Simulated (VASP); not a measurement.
# Si62P (a cell with a defect) in VASP: a series of runs, part 2 of 3

VASP 6.6.1. The steps go on from the part before.

### Step 3. Single point, PBE+D3(BJ)

Input file INCAR:

```
SYSTEM = Si62P
PREC = Accurate
ENCUT = 520
EDIFF = 1E-6
ISMEAR = -1
SIGMA = 0.05
LREAL = Auto
LASPH = .True.
NELM = 60
ALGO = Normal
ISIF = 2
LWAVE = .False.
LCHARG = .False.
GGA = PE
IVDW = 12
NELECT = 254.0
NBANDS = 164
```

Input file KPOINTS:

```
Automatic mesh
0
Gamma
  1 1 1
  0 0 0
```

Input file POSCAR:

```
Si62P
1.0
   10.8600000000      0.0000000000      0.0000000000
    0.0000000000     10.8600000000      0.0000000000
    0.0000000000      0.0000000000     10.8600000000
Si P
62 1
Direct
    0.5026751604     -0.0001268980     -0.0005273305
    0.6271941578      0.1236013158      0.1262764372
    0.7508854797      0.2481895058     -0.0005375707
    0.8765519205      0.3739079713      0.1250915429
    0.7516657183     -0.0006925805      0.2516075159
    0.8742301109      0.1258773292      0.3775177091
    0.0028814790     -0.0007112374      0.0000036874
    0.1291020507      0.1258135509      0.1222721610
    0.2568743371      0.2499692633     -0.0067140029
    0.3761138645      0.3746783041      0.1235283697
    0.5007496916      0.4944933112     -0.0063156607
    0.6251912444      0.6218424391      0.1224437526
    0.7517799882      0.7478224018      0.0000001732
    0.8769465742      0.8739525607      0.1254532910
    0.2524229074      0.0021486350      0.2500271906
    0.3765679122      0.1290486571      0.3771087887
    0.5008978530      0.2499837647      0.2485144688
    0.6218814676      0.3742929351      0.3771390869
    0.7488262470      0.4983895213      0.2500441085
    0.8738741749      0.6257013388      0.3736040735
    0.5007093594      0.0055997713      0.5047509203
    0.6201715356      0.1301887552      0.6399026595
    0.7450395662      0.2500076852      0.5049636605
    0.8748627630      0.3745902106      0.6248073168
    0.7508265562     -0.0000355740      0.7512026328
    0.8776238709      0.1237712515      0.8756104610
    0.0015484286      0.4982724569     -0.0028128992
    0.1251823360      0.6256872665      0.1221097783
    0.2524969543      0.7493896166     -0.0027765754
    0.3769142085      0.8742611130      0.1251139097
    0.0013734516      0.2493308522      0.2496285963
    0.1245892779      0.3774254922      0.3730354580
    0.2497866895      0.5010921845      0.2468001929
    0.3735973989      0.6263064143      0.3729234477
    0.5016804760      0.7495708683      0.2496439369
    0.6251411450      0.8767307341      0.3774474688
    0.0015876145      0.0021137223      0.5010857659
    0.1288623382      0.1290396593      0.6250704654
    0.2521160823      0.2589407314      0.5004702763
    0.4920507163      0.4988560878      0.5004675188
    0.6219419189      0.6221993835      0.6249467870
    0.7489135814      0.7493281876      0.5009553309
    0.8765627514      0.8743627651      0.6255243439
    0.2568151566      0.0060357282      0.7493841561
    0.3926172022      0.1310246467      0.8682816633
    0.6199274092      0.3591920202      0.8689873836
    0.7448928369      0.4943033546      0.7493385496
    0.8741750384      0.6217880621      0.8733839515
    0.0011798580      0.7497727147      0.2495564713
    0.1252219209      0.8771339658      0.3736685656
   -0.0017603404      0.5009474136      0.4983237382
    0.1245940991      0.6262677674      0.6218056502
    0.2499186384      0.7525076480      0.4982405907
    0.3761837515      0.8758154729      0.6247065911
    0.0001447234      0.2500004295      0.7493533911
    0.1288193379      0.3742468950      0.8703319158
    0.2520637909      0.4989188860      0.7404763546
    0.3765875909      0.6222253697      0.8703411738
    0.5009389170      0.7507640216      0.7493467853
    0.6272025773      0.8730593448      0.8757242607
    0.0013656809      0.7497137709      0.7499442051
    0.1291236759      0.8769627103      0.8734761361
    0.3784734749      0.3724688535      0.6269275211
```

Potentials or basis: VASP PAW PBE potentials, release 64 (Si, P).

Command:

```sh
$ cat potpaw_PBE.64/Si/POTCAR potpaw_PBE.64/P/POTCAR > POTCAR
$ mpirun -np 1 vasp_gam > vasp.out
```

Run time: 9.6 min. Hardware: 1 thread of Intel Xeon Platinum 8259CL at 2.50GHz (Skylake/Cascade Lake), shared host; peak memory 1 GiB.

The run converged. Its results:

```yaml
Free_energy: -346.5426 eV
Largest_force: 0.026 eV/Å
Dispersion_energy_per_atom: -0.315 eV
```

Forces on the atoms (eV/Å):
```
Si  -0.016  0.010 -0.015
Si   0.008 -0.005 -0.003
Si  -0.011  0.021 -0.005
Si   0.006 -0.015 -0.002
Si  -0.004  0.007 -0.005
Si   0.007  0.000  0.005
Si   0.005  0.005 -0.010
Si   0.005 -0.001  0.013
Si  -0.009  0.002  0.000
Si   0.008 -0.004 -0.002
Si  -0.005  0.007  0.002
Si  -0.003  0.000  0.016
Si  -0.008 -0.002 -0.007
Si  -0.001 -0.002  0.003
Si   0.002  0.002 -0.010
Si   0.001 -0.007 -0.002
Si  -0.004  0.004  0.005
Si   0.006 -0.002  0.002
Si   0.000  0.007 -0.003
Si  -0.007 -0.003  0.004
Si   0.003 -0.002 -0.007
Si   0.007 -0.003  0.004
Si   0.000 -0.005 -0.006
Si   0.006  0.004  0.000
Si  -0.002 -0.004 -0.014
Si   0.003 -0.004  0.005
Si  -0.004  0.004 -0.002
Si  -0.001 -0.003  0.003
Si   0.000  0.003 -0.006
Si   0.011  0.004  0.004
Si  -0.005  0.013 -0.007
Si  -0.007 -0.008 -0.003
Si  -0.008  0.011  0.002
Si   0.002  0.004  0.001
Si  -0.011  0.008 -0.006
Si  -0.003 -0.011  0.004
Si   0.000  0.000 -0.006
Si  -0.003 -0.005  0.002
Si   0.007  0.000  0.009
Si  -0.007 -0.011  0.006
Si   0.001 -0.001  0.007
Si   0.000  0.005 -0.004
Si   0.000 -0.001  0.010
Si  -0.004 -0.001 -0.006
Si   0.014 -0.015  0.016
Si   0.019 -0.015  0.011
Si   0.000  0.005  0.005
Si   0.010 -0.001  0.001
Si   0.003  0.001 -0.002
Si  -0.002  0.001  0.006
Si   0.001  0.006 -0.004
Si  -0.006  0.006  0.011
Si  -0.009 -0.003 -0.010
Si   0.003  0.003  0.004
Si  -0.001 -0.002 -0.003
Si   0.000  0.000  0.003
Si   0.006 -0.011 -0.005
Si   0.002  0.003  0.004
Si  -0.001 -0.001 -0.003
Si   0.005  0.004  0.007
Si  -0.004 -0.001 -0.013
Si   0.000 -0.010  0.004
P   -0.005  0.011 -0.007
```

Levels at points of the mesh, in eV from the Fermi level:
| k point | band 122 | band 123 | band 124 | band 125 | band 126 | band 127 | band 128 | band 129 | band 130 | band 131 |
| --- | --- | --- | --- | --- | --- | --- | --- | --- | --- | --- |
| (0.00, 0.00, 0.00) | -1.71 | -1.25 | -0.85 | -0.85 | -0.45 | 0.02 | 0.03 | 0.13 | 0.13 | 0.13 |

Caveat: the k points lie up to 0.58 Å⁻¹ apart; the cell carries a net charge on a neutralising background, which shifts energy and pressure; the cell is charged against a uniform background, so pressure and absolute levels hang on convention.

### Step 4. Single point, PBE+D3(BJ)

Input file INCAR:

```
PREC     = Accurate       # precision mode
ENCUT    = 520            # plane-wave cutoff, eV
EDIFF    = 1E-6           # SCF threshold, eV
ISMEAR   = -1             # smearing method
SIGMA    = 0.05           # smearing width, eV
LREAL    = Auto         
LASPH    = T              # aspherical terms in the spheres
NELM     = 80             # most SCF steps
ALGO     = Normal         # electronic algorithm
ISIF     = 2              # what is computed and relaxed
LWAVE    = F              # write WAVECAR
LCHARG   = F              # write CHGCAR
GGA      = PE             # functional
IVDW     = 12             # dispersion correction
NBANDS   = 164            # bands
NELECT   = 254.0
```

Input file KPOINTS:

```
regular mesh
0
Gamma
  1 1 1
```

Input file POSCAR:

```
Si62P
1.0
   10.8600000000      0.0000000000      0.0000000000
    0.0000000000     10.8600000000      0.0000000000
    0.0000000000      0.0000000000     10.8600000000
Si P
62 1
Direct
    0.5025135904     -0.0012456535      0.0012456535
    0.6261712060      0.1238287940      0.1275852771
    0.7512456535      0.2474864096      0.0012456535
    0.8744483886      0.3757632178      0.1244483886
    0.7507626184     -0.0007626184      0.2522257458
    0.8745421036      0.1265842267      0.3769982591
    0.0022257458     -0.0007626184      0.0007626184
    0.1269982591      0.1265842267      0.1245421036
    0.2539905134      0.2504966947     -0.0026917422
    0.3750759721      0.3749240279      0.1257614110
    0.4995033053      0.4960094866     -0.0026917422
    0.6234157733      0.6230017409      0.1245421036
    0.7507626184      0.7477742542      0.0007626184
    0.8748303923      0.8751696077      0.1248303923
    0.2508203414      0.0031300728      0.2518474005
    0.3752700184      0.1303811309      0.3807057827
    0.4997434505      0.2502565495      0.2508052530
    0.6196188691      0.3747299816      0.3807057827
    0.7468699272      0.4991796586      0.2518474005
    0.8730331823      0.6255742417      0.3744257583
    0.4995033053      0.0026917422      0.5039905134
    0.6237157409      0.1262842591      0.6339387034
    0.7473082578      0.2504966947      0.5039905134
    0.8757614110      0.3749240279      0.6250759721
    0.7512456535     -0.0012456535      0.7525135904
    0.8775852771      0.1238287940      0.8761712060
    0.0018474005      0.4991796586     -0.0031300728
    0.1244257583      0.6255742417      0.1230331823
    0.2508203414      0.7481525995     -0.0031300728
    0.3742367822      0.8755516114      0.1244483886
   -0.0008845872      0.2513169954      0.2491154128
    0.1249104123      0.3766280260      0.3749104123
    0.2488367630      0.5011632370      0.2482818594
    0.3733719740      0.6250895877      0.3749104123
    0.4986830046      0.7508845872      0.2491154128
    0.6234157733      0.8754578964      0.3769982591
    0.0018474005      0.0031300728      0.5008203414
    0.1307057827      0.1303811309      0.6252700184
    0.2551369847      0.2651251473      0.5051369847
    0.4848748527      0.4948630153      0.5051369847
    0.6196188691      0.6192942173      0.6252700184
    0.7468699272      0.7481525995      0.5008203414
    0.8744483886      0.8755516114      0.6242367822
    0.2539905134      0.0026917422      0.7495033053
    0.3839387034      0.1262842591      0.8737157409
    0.6237157409      0.3660612966      0.8737157409
    0.7473082578      0.4960094866      0.7495033053
    0.8745421036      0.6230017409      0.8734157733
   -0.0009775101      0.7509775101      0.2490224899
    0.1244257583      0.8769668177      0.3744257583
   -0.0017181406      0.5011632370      0.4988367630
    0.1249104123      0.6250895877      0.6233719740
    0.2488367630      0.7517181406      0.4988367630
    0.3750759721      0.8742385890      0.6250759721
    0.0008052530      0.2502565495      0.7497434505
    0.1307057827      0.3747299816      0.8696188691
    0.2551369847      0.4948630153      0.7348748527
    0.3752700184      0.6192942173      0.8696188691
    0.4997434505      0.7491947470      0.7497434505
    0.6261712060      0.8724147229      0.8761712060
   -0.0008845872      0.7508845872      0.7486830046
    0.1269982591      0.8754578964      0.8734157733
    0.4968776557      0.2531223443      0.7468776557
```

Potentials or basis: VASP PAW PBE potentials, release 64 (Si, P).

Command:

```sh
$ cat potpaw_PBE.64/Si/POTCAR potpaw_PBE.64/P/POTCAR > POTCAR
$ mpirun -np 1 vasp_gam > vasp.out
```

OUTCAR:

```text
PREC = Accurate
   ENCUT = 520
   EDIFF = 1E-6
   ISMEAR = -1
   LREAL = Auto
   LASPH = T
   NELM = 80
   ISIF = 2
   GGA = PE
   IVDW = 12
   NELECT = 254.0
 IVDW          = 12

 ion  position               nearest neighbor table
   1  0.503  0.999  0.001-  45 2.34  30 2.35   2 2.35  60 2.35
   2  0.626  0.124  0.128-   5 2.34   3 2.35   1 2.35  17 2.36
   3  0.751  0.247  0.001-  46 2.34   4 2.35  26 2.35   2 2.35
   4  0.874  0.376  0.124-  31 2.34   3 2.35  27 2.37  19 2.37
   5  0.751  0.999  0.252-   2 2.34  14 2.35   6 2.36  36 2.36
   6  0.875  0.127  0.377-  37 2.35   5 2.36  31 2.37  23 2.37
[... 48 lines left out ...]
  55  0.001  0.250  0.750-  24 2.35  38 2.35  56 2.35  26 2.36
  56  0.131  0.375  0.870-  55 2.35   9 2.35  57 2.38  27 2.39
  57  0.255  0.495  0.735-  52 2.34  56 2.38  58 2.38
  58  0.375  0.619  0.870-  59 2.35  11 2.35  57 2.38  29 2.39
  59  0.500  0.749  0.750-  54 2.35  41 2.35  58 2.35  60 2.36
  60  0.626  0.872  0.876-  13 2.34   1 2.35  25 2.35  59 2.36
  61  0.999  0.751  0.749-  43 2.34  52 2.36  48 2.37  62 2.37
  62  0.127  0.875  0.873-  29 2.35   7 2.36  61 2.37  44 2.37
  63  0.497  0.253  0.747-  22 2.30  45 2.30  46 2.30

  LATTYP: Found a simple cubic cell.
 ALAT       =    10.8600000000

  Lattice vectors:

 A1 = (  10.8600000000,   0.0000000000,   0.0000000000)
 A2 = (   0.0000000000,  10.8600000000,   0.0000000000)
 A3 = (   0.0000000000,   0.0000000000,  10.8600000000)

Analysis of symmetry for initial positions (statically):
=====================================================================
 Subroutine PRICEL returns:
 Original cell was already a primitive cell.

 Routine SETGRP: Setting up the symmetry group for a
 simple cubic supercell.

 Subroutine GETGRP returns: Found  6 space group operations
 (whereof  2 operations were pure point group operations)
 out of a pool of 48 trial point group operations.

The static configuration has the point symmetry C_1h.
[... 236 lines left out ...]
  Thomas-Fermi vector in A             =   2.083445
   LORBIT       =      0    0 simple, 1 ext, 2 COOP (PROOUT), +10 PAW based schemes
   GGA     = PE    functional components
   LHFCALC =     F    Hartree Fock is set to
   AEXX    =    0.0000 exact exchange contribution
   IVDW    =    12    specifies the selected vdW correction
   LEPSILON=     F    determine dielectric tensor
   LRPA    =     F    only Hartree local field effects (RPA)
 non-spin polarized calculation
  energy-cutoff  :      520.00
  volume of cell :     1280.82
 maximum number of plane-waves:     17229
 NGX is ok and might be reduce to    84

 number of electron     253.9999988 magnetization

 Free energy of the ion-electron system (eV)
  ---------------------------------------------------
  ext. energy  EPLUGINS =         0.00000000
  ---------------------------------------------------
  free energy    TOTEN  =      -326.66929849 eV

  energy without entropy =     -326.44511868  energy(sigma->0) =     -326.55720858

 E-fermi :   6.2772     XC(G=0):  -9.3556

 val. band max:        5.8211867685   @ k =   0.0000   0.0000   0.0000
 cond. band min:       6.3009830364   @ k =   0.0000   0.0000   0.0000
 fundamental gap:      0.4797962679
 Fermi energy:         6.2771721687

 k-point     1 :       0.0000    0.0000    0.0000
  band No.  band energies     occupation
      1      -6.3377      2.00000
      2      -5.7553      2.00000
      3      -5.1683      2.00000
      4      -5.1683      2.00000
      5      -5.1315      2.00000
      6      -5.1315      2.00000
[... 131 lines left out ...]
    138       6.9218      0.00001
    139       6.9431      0.00000
 [bands above 139 left out]

------------------------ aborting loop because EDIFF is reached ----------------------------------------

 Edisp (eV)  -19.87345

 E6    (eV) :   -11.6471

 E8    (eV) :    -8.2263

  FORCE on cell =-STRESS in cart. coord.  units (eV):
  Direction    XX          YY          ZZ          XY          YZ          ZX
  --------------------------------------------------------------------------------------
  -------------------------------------------------------------------------------------
  Total       2.79222     2.79222     2.79222    -5.87581    -5.87581     5.87581
  in kB       3.49278     3.49278     3.49278    -7.35002    -7.35002     7.35002
  external pressure =        3.49 kB  Pullay stress =        0.00 kB

 VOLUME and BASIS-vectors are now :
 -----------------------------------------------------------------------------
  energy-cutoff  :      520.00
  volume of cell :     1280.82
      direct lattice vectors                 reciprocal lattice vectors
    10.860000000  0.000000000  0.000000000     0.092081031  0.000000000  0.000000000
     0.000000000 10.860000000  0.000000000     0.000000000  0.092081031  0.000000000
     0.000000000  0.000000000 10.860000000     0.000000000  0.000000000  0.092081031

 POSITION                                       TOTAL-FORCE (eV/Angst)
 -----------------------------------------------------------------------------------
      5.45730     10.84647      0.01353        -0.004919      0.001950     -0.001950
      6.80022      1.34478      1.38558         0.000965     -0.000965      0.001200
      8.15853      2.68770      0.01353        -0.001950      0.004919     -0.001950
      9.49651      4.08079      1.35151         0.000703     -0.003604      0.000703
      8.15328     10.85172      2.73917         0.002137     -0.002137     -0.004881
      9.49753      1.37470      4.09420        -0.003693      0.003750      0.003840
[... 55 lines left out ...]
      1.37920      9.50747      9.48530         0.003840      0.003693     -0.003750
      5.39609      2.74891      8.11109         0.016939     -0.016939      0.016939
 -----------------------------------------------------------------------------------
    total drift:                                0.004595     -0.004595      0.004595

  FREE ENERGIE OF THE ION-ELECTRON SYSTEM (eV)
  ---------------------------------------------------
  free  energy   TOTEN  =      -346.5427445549 eV

  energy  without entropy=     -346.3185647407  energy(sigma->0) =     -346.43065465
```

OSZICAR:

```text
N       E                     dE             d eps       ncg     rms          rms(c)
DAV:   1     0.129437258577E+04    0.12944E+04   -0.11061E+05   328   0.136E+03
DAV:   2    -0.162355062819E+03   -0.14567E+04   -0.13819E+04   428   0.219E+02
DAV:   3    -0.327551380659E+03   -0.16520E+03   -0.15822E+03   408   0.639E+01
DAV:   4    -0.333032214066E+03   -0.54808E+01   -0.54129E+01   392   0.138E+01
DAV:   5    -0.333162228556E+03   -0.13001E+00   -0.12924E+00   392   0.238E+00    0.277E+01
DAV:   6    -0.328528393265E+03    0.46338E+01   -0.32737E+00   376   0.285E+00    0.170E+01
DAV:   7    -0.326666844416E+03    0.18615E+01   -0.51718E+00   360   0.385E+00    0.186E+00
DAV:   8    -0.326653618518E+03    0.13226E-01   -0.40098E-01   392   0.133E+00    0.903E-01
DAV:   9    -0.326658301574E+03   -0.46831E-02   -0.63160E-02   368   0.469E-01    0.541E-01
DAV:  10    -0.326665532186E+03   -0.72306E-02   -0.15667E-02   400   0.229E-01    0.276E-01
DAV:  11    -0.326668309986E+03   -0.27778E-02   -0.29647E-03   360   0.104E-01    0.132E-01
DAV:  12    -0.326669222988E+03   -0.91300E-03   -0.12380E-03   360   0.733E-02    0.401E-02
DAV:  13    -0.326669291152E+03   -0.68164E-04   -0.17504E-04   384   0.264E-02    0.205E-02
DAV:  14    -0.326669296635E+03   -0.54822E-05   -0.14329E-05   384   0.803E-03    0.937E-03
DAV:  15    -0.326669297684E+03   -0.10497E-05   -0.61449E-06   352   0.481E-03    0.398E-03
DAV:  16    -0.326669298491E+03   -0.80639E-06   -0.82007E-07   200   0.181E-03
   1 F= -.34654274E+03 E0= -.34643065E+03  d E =-.224180E+00
```

stdout:

```text
POSCAR found type information on POSCAR SiP
 POSCAR found :  2 types and      63 ions
 scaLAPACK will be used
 LDA part: xc-table for (Slater+PW92), standard interpolation
 POSCAR, INCAR and KPOINTS ok, starting setup
 FFT: planning ... GRIDC
 FFT: planning ... GRID_SOFT
 FFT: planning ... GRID
 WAVECAR not read
 entering main loop
 the old and the new charge density differ
 old charge density:   253.00000 new  254.00000
    0.277E+01
```

Run time: 9.3 min. Hardware: 1 thread of Intel Xeon Platinum 8259CL at 2.50GHz (Skylake/Cascade Lake), shared host; peak memory 1 GiB.

Results:

```yaml
Free_energy: -346.5427 eV
Largest_force: 0.029 eV/Å
Dispersion_energy_per_atom: -0.315 eV
```

Forces in eV/Å, atoms in the order of the input:
```
Si  -0.005  0.002 -0.002
Si   0.001 -0.001  0.001
Si  -0.002  0.005 -0.002
Si   0.001 -0.004  0.001
Si   0.002 -0.002 -0.005
Si  -0.004  0.004  0.004
Si  -0.005 -0.002  0.002
Si   0.004  0.004 -0.004
Si   0.006  0.004 -0.001
Si  -0.001  0.001  0.000
Si  -0.004 -0.006 -0.001
Si  -0.004 -0.004 -0.004
Si   0.002  0.005  0.002
Si   0.001 -0.001  0.001
Si  -0.001 -0.001 -0.002
Si  -0.004  0.000 -0.001
Si  -0.002  0.002  0.002
Si   0.000  0.004 -0.001
Si   0.001  0.001 -0.002
Si  -0.005 -0.001  0.001
Si  -0.004  0.001  0.006
Si  -0.006  0.006  0.009
Si  -0.001  0.004  0.006
Si   0.000  0.001 -0.001
Si  -0.002  0.002 -0.005
Si   0.001 -0.001  0.001
Si  -0.002  0.001  0.001
Si   0.001 -0.001 -0.005
Si  -0.001  0.002  0.001
Si   0.004 -0.001  0.001
Si   0.003 -0.002  0.003
Si  -0.002 -0.004 -0.002
Si  -0.002  0.002  0.003
Si   0.004  0.002 -0.002
Si   0.002 -0.003  0.003
Si  -0.004  0.004  0.004
Si  -0.002 -0.001 -0.001
Si  -0.001  0.000 -0.004
Si   0.005  0.006  0.005
Si  -0.006 -0.005  0.005
Si   0.000  0.001 -0.004
Si   0.001  0.002 -0.001
Si   0.001 -0.001  0.004
Si   0.006  0.001 -0.004
Si   0.009  0.006 -0.006
Si  -0.006 -0.009 -0.006
Si  -0.001 -0.006 -0.004
Si  -0.004 -0.004 -0.004
Si   0.001 -0.001  0.001
Si   0.001  0.005  0.001
Si   0.003  0.002 -0.002
Si  -0.002  0.002  0.004
Si  -0.002 -0.003 -0.002
Si  -0.001  0.000 -0.001
Si   0.002  0.002 -0.002
Si  -0.001  0.004  0.000
Si   0.005 -0.005 -0.006
Si  -0.004  0.001  0.000
Si  -0.002 -0.002 -0.002
Si   0.001 -0.001  0.001
Si   0.003 -0.003  0.002
Si   0.004  0.004 -0.004
P    0.017 -0.017  0.017
```

Caveat: the k points lie up to 0.58 Å⁻¹ apart; the cell carries a net charge on a neutralising background, which shifts energy and pressure; the cell is charged against a uniform background, so pressure and absolute levels hang on convention.

[end of part 2 of 3]
